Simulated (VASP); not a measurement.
# SnTe (I4mm) in VASP: notebook, part 2 of 2

VASP 6.6.1.

## 3. Single point, PBE+D3(BJ)

File INCAR:

```
SYSTEM = SnTe
PREC     = Accurate       ! precision mode
ENCUT    = 500            ! plane-wave cutoff, eV
EDIFF    = 1E-6           ! SCF threshold, eV
ISMEAR   = 0              ! smearing method
SIGMA    = 0.01           ! smearing width, eV
LREAL    = .False.        ! projectors in reciprocal space
LASPH    = .True.         ! aspherical terms in the spheres
NELM     = 120            ! most SCF steps
ALGO     = Normal         ! electronic algorithm
ISIF     = 2              ! what is computed and relaxed
LWAVE    = .False.        ! write WAVECAR
LCHARG   = .False.        ! write CHGCAR
GGA      = PE             ! functional
IVDW     = 12             ! dispersion correction
NBANDS   = 17             ! bands
GGA_COMPAT= .False.
```

File KPOINTS:

```
regular mesh
0
Gamma
  6 6 6
  0 0 0
```

File POSCAR:

```
SnTe
1.0
    0.0000000000      3.1508500000      3.1508500000
    3.1508500000      0.0000000000      3.1508500000
    3.1508500000      3.1508500000      0.0000000000
Sn Te
1 1
Direct
    0.0000000000      0.0000000000      0.0000000000
    0.4968262532      0.5031737468      0.4968262532
```

Potentials or basis: VASP PAW PBE potentials, release 64 (Sn_d, Te).

The run is started by

```
$ cat potpaw_PBE.64/Sn_d/POTCAR potpaw_PBE.64/Te/POTCAR > POTCAR
$ mpirun -np 1 vasp_std > vasp.out
```

OUTCAR:

```text
SYSTEM = SnTe
   PREC = Accurate
   ENCUT = 500
   EDIFF = 1E-6
   ISMEAR = 0
   LREAL = .False.
   LASPH = .True.
   NELM = 120
   ISIF = 2
   GGA = PE
   IVDW = 12
 IVDW          = 12

 ion  position               nearest neighbor table
   1  0.000  0.000  0.000-   2 3.13   2 3.15   2 3.15   2 3.15   2 3.15   2 3.17
   2  0.497  0.503  0.497-   1 3.13   1 3.15   1 3.15   1 3.15   1 3.15   1 3.17

  LATTYP: Found a face centered cubic cell.
 ALAT       =     6.3017000000

  Lattice vectors:

 A1 = (   0.0000000000,   3.1508500000,   3.1508500000)
 A2 = (   3.1508500000,   0.0000000000,   3.1508500000)
 A3 = (   3.1508500000,   3.1508500000,   0.0000000000)

Analysis of symmetry for initial positions (statically):
=====================================================================
 Subroutine PRICEL returns:
 Original cell was already a primitive cell.

 Routine SETGRP: Setting up the symmetry group for a
 face centered cubic supercell.

 Subroutine GETGRP returns: Found  8 space group operations
 (whereof  8 operations were pure point group operations)
 out of a pool of 48 trial point group operations.

The static configuration has the point symmetry C_4v.

Analysis of symmetry for dynamics (positions and initial velocities):
=====================================================================
 Subroutine PRICEL returns:
 Original cell was already a primitive cell.

 Routine SETGRP: Setting up the symmetry group for a
 face centered cubic supercell.

 Subroutine GETGRP returns: Found  8 space group operations
 (whereof  8 operations were pure point group operations)
 out of a pool of 48 trial point group operations.

The dynamic configuration has the point symmetry C_4v.

 Subroutine INISYM returns: Found  8 space group operations
 (whereof  8 operations are pure point group operations),
 and found     1 'primitive' translations

----------------------------------------------------------------------------------------

                                     Primitive cell

  volume of cell :      62.5624

  direct lattice vectors                    reciprocal lattice vectors
     0.000000000  3.150850000  3.150850000    -0.158687338  0.158687338  0.158687338
     3.150850000  0.000000000  3.150850000     0.158687338 -0.158687338  0.158687338
     3.150850000  3.150850000  0.000000000     0.158687338  0.158687338 -0.158687338

  length of vectors
     4.455974803  4.455974803  4.455974803     0.274854533  0.274854533  0.274854533

  position of ions in fractional coordinates (direct lattice)
     0.000000000  0.000000000  0.000000000
     0.496826253  0.503173747  0.496826253

  ion indices of the primitive-cell ions
   primitive index   ion index
                 1           1
                 2           2

----------------------------------------------------------------------------------------

 KPOINTS: regular mesh

Automatic generation of k-mesh.
 Grid dimensions read from file:
 generate k-points for:    6    6    6

 Generating k-lattice:

  Cartesian coordinates                     Fractional coordinates (reciprocal lattice)
    -0.026447890  0.026447890  0.026447890     0.166666667  0.000000000  0.000000000
     0.026447890 -0.026447890  0.026447890     0.000000000  0.166666667  0.000000000
     0.026447890  0.026447890 -0.026447890     0.000000000  0.000000000  0.166666667

  Length of vectors
     0.045809089  0.045809089  0.045809089

  Shift w.r.t. Gamma in fractional coordinates (k-lattice)
     0.000000000  0.000000000  0.000000000

 Subroutine IBZKPT returns following result:
 ===========================================

 Found     30 irreducible k-points:

 Following reciprocal coordinates:
            Coordinates               Weight
  0.000000  0.000000  0.000000      1.000000
  0.166667  0.000000  0.000000      8.000000
  0.333333  0.000000  0.000000      8.000000
  0.500000  0.000000  0.000000      4.000000
  0.166667  0.166667  0.000000      4.000000
  0.166667  0.000000  0.166667      2.000000
[... 16 lines left out ...]
  0.500000  0.333333  0.166667      8.000000
  0.166667  0.500000  0.333333      8.000000
 [... further k-points ...]
   k-points           NKPTS =     30   k-points in BZ     NKDIM =     30   number of bands    NBANDS=     17
   number of dos      NEDOS =    301   number of ions     NIONS =      2
   total plane-waves  NPLWV =  32768
   dimension x,y,z NGX =    32 NGY =   32 NGZ =   32
   dimension x,y,z NGXF=    64 NGYF=   64 NGZF=   64
   ions per type =               1   1
   NGX,Y,Z   is equivalent  to a cutoff of  11.94, 11.94, 11.94 a.u.
   NGXF,Y,Z  is equivalent  to a cutoff of  23.88, 23.88, 23.88 a.u.
 SYSTEM =  SnTe
   PREC   = accura    normal or accurate (medium, high low for compatibility)
   ISTART =      0    job   : 0-new  1-cont  2-samecut
   ICHARG =      2    charge: 1-file 2-atom 10-const
   ISPIN  =      1    spin polarized calculation?
   LNONCOLLINEAR =      F non collinear calculations
   LSORBIT =      F    spin-orbit coupling
   LASPH  =      T    aspherical Exc in radial PAW
   ENCUT  =  500.0 eV  36.75 Ry    6.06 a.u.   8.12  8.12  8.12*2*pi/ulx,y,z
   NELM   =    120;   NELMIN=  2; NELMDL= -5     # of ELM steps
   EDIFF  = 0.1E-05   stopping-criterion for ELM
   LREAL  =      F    real-space projection
   EDIFFG = 0.1E-04   stopping-criterion for IOM
   NSW    =      0    number of steps for IOM
   IBRION =     -1    ionic relax: 0-MD 1-quasi-New 2-CG
   NFREE  =      0    steps in history (QN), initial steepest desc. (CG)
   ISIF   =      2    stress and relaxation
   ISYM   =      2    0-nonsym 1-usesym 2-fastsym
   POTIM  = 0.5000    time-step for ionic-motion
   TEBEG  =    0.0;   TEEND  =   0.0 temperature during run
   PSTRESS=    0.0 pullay stress
   NELECT =      20.0000    total number of electrons
   NUPDOWN=      -1.0000    fix difference up-down
   EMIN   =  10.00;   EMAX   =-10.00  energy-range for DOS
   EFERMI =   0.00;   METHOD = LEGACY
   ISMEAR =     0;   SIGMA  =   0.01  broadening in eV -4-tet -1-fermi 0-gaus
   EFERMI_NEDOS =   21; number of points for ismear=-14 and -15
   IALGO  =     38    algorithm
   IMIX   =      4    mixing-type and parameters
     AMIX     =   0.40;   BMIX     =  1.00
     AMIX_MAG =   1.60;   BMIX_MAG =  1.00
  volume/ion in A,a.u.               =      31.28       211.10
  Fermi-wavevector in a.u.,A,eV,Ry     =   1.119387  2.115336 17.048485  1.253028
  Thomas-Fermi vector in A             =   2.256026
   LORBIT       =      0    0 simple, 1 ext, 2 COOP (PROOUT), +10 PAW based schemes
   GGA     = PE    functional components
   LHFCALC =     F    Hartree Fock is set to
   AEXX    =    0.0000 exact exchange contribution
   IVDW    =    12    specifies the selected vdW correction
   LEPSILON=     F    determine dielectric tensor
   LRPA    =     F    only Hartree local field effects (RPA)
 non-spin polarized calculation
 Gauss-broadening in eV      SIGMA  =   0.01
  energy-cutoff  :      500.00
  volume of cell :       62.56
 maximum number of plane-waves:      1639
   NGX = 17   NGY = 17   NGZ = 17

 number of electron      20.0000011 magnetization

 Free energy of the ion-electron system (eV)
  ---------------------------------------------------
  ext. energy  EPLUGINS =         0.00000000
  ---------------------------------------------------
  free energy    TOTEN  =        -7.54252866 eV

  energy without entropy =       -7.54252866  energy(sigma->0) =       -7.54252866

 E-fermi :   7.0047     XC(G=0):  -9.4995

 val. band max:        6.9585707353   @ k =   0.5000   0.0000   0.0000
 cond. band min:       7.0655647057   @ k =   0.5000   0.0000   0.0000
 fundamental gap:      0.1069939705
 Fermi energy:         7.0047153792

 k-point     1 :       0.0000    0.0000    0.0000
  band No.  band energies     occupation
      1     -14.9612      2.00000
      2     -14.9611      2.00000
      3     -14.9550      2.00000
      4     -14.9550      2.00000
      5     -14.9549      2.00000
      6      -5.8517      2.00000
[... 9 lines left out ...]
     16      11.7069      0.00000
     17      13.7822      0.00000
[... 441 lines left out ...]
 k-point    24 :       0.1667    0.5000    0.3333
  band No.  band energies     occupation
      1     -14.9708      2.00000
      2     -14.9613      2.00000
      3     -14.9546      2.00000
      4     -14.9484      2.00000
      5     -14.9471      2.00000
      6      -4.5927      2.00000
[... 9 lines left out ...]
     16      15.3185      0.00000
     17      15.9874      0.00000

 [... further k-points ...]

------------------------ aborting loop because EDIFF is reached ----------------------------------------

 Edisp (eV)   -0.80183

 E8    (eV) :    -0.3779

  FORCE on cell =-STRESS in cart. coord.  units (eV):
  Direction    XX          YY          ZZ          XY          YZ          ZX
  --------------------------------------------------------------------------------------
  -------------------------------------------------------------------------------------
  Total       0.01300     0.01617     0.01300     0.00000    -0.00000     0.00000
  in kB       0.33283     0.41420     0.33283     0.00000    -0.00000     0.00000
  external pressure =        0.36 kB  Pullay stress =        0.00 kB

 VOLUME and BASIS-vectors are now :
 -----------------------------------------------------------------------------
  energy-cutoff  :      500.00
  volume of cell :       62.56
      direct lattice vectors                 reciprocal lattice vectors
     0.000000000  3.150850000  3.150850000    -0.158687338  0.158687338  0.158687338
     3.150850000  0.000000000  3.150850000     0.158687338 -0.158687338  0.158687338
     3.150850000  3.150850000  0.000000000     0.158687338  0.158687338 -0.158687338

 POSITION                                       TOTAL-FORCE (eV/Angst)
 -----------------------------------------------------------------------------------
      0.00000      0.00000      0.00000         0.000000      0.015065      0.000000
      3.15085      3.13085      3.15085         0.000000     -0.015065      0.000000
 -----------------------------------------------------------------------------------
    total drift:                                0.000000      0.000035      0.000000

  FREE ENERGIE OF THE ION-ELECTRON SYSTEM (eV)
  ---------------------------------------------------
  free  energy   TOTEN  =        -8.3443634749 eV

  energy  without entropy=       -8.3443634749  energy(sigma->0) =       -8.34436347
```

It took 17 s on 1 thread of Intel Xeon 8481C, shared host; peak memory 0.2 GiB.

What came out:

| Quantity | Value |
| --- | --- |
| Free energy | -8.3444 eV |
| Pressure | 0.0 GPa |
| Largest force | 0.015 eV/Å |
| Band gap on the k mesh | 0.11 eV |
| Dispersion energy per atom | -0.401 eV |

Forces in eV/Å, atoms in the order of the input:
```
Sn   0.000  0.015  0.000
Te   0.000 -0.015  0.000
```

Levels at points of the mesh, in eV from the valence-band top:
```csv
k point,band 8,band 9,band 10,band 11,band 12,band 13
"(0.00, 0.00, 0.00)",-2.15,-2.15,-2.15,3.34,3.34,3.35
"(0.50, 0.00, 0.00)",-1.81,-1.81,0.00,0.11,0.36,0.36
"(0.50, 0.50, 0.00)",-5.58,-3.75,-3.75,2.17,4.92,4.92
"(0.50, 0.00, 0.50)",-5.58,-3.75,-3.75,2.17,4.92,4.92
```

Caveat: three body term missing; semilocal functionals underestimate gaps, and a narrow one can read as zero; spin-orbit coupling is left out, which moves the levels of the heavy elements.
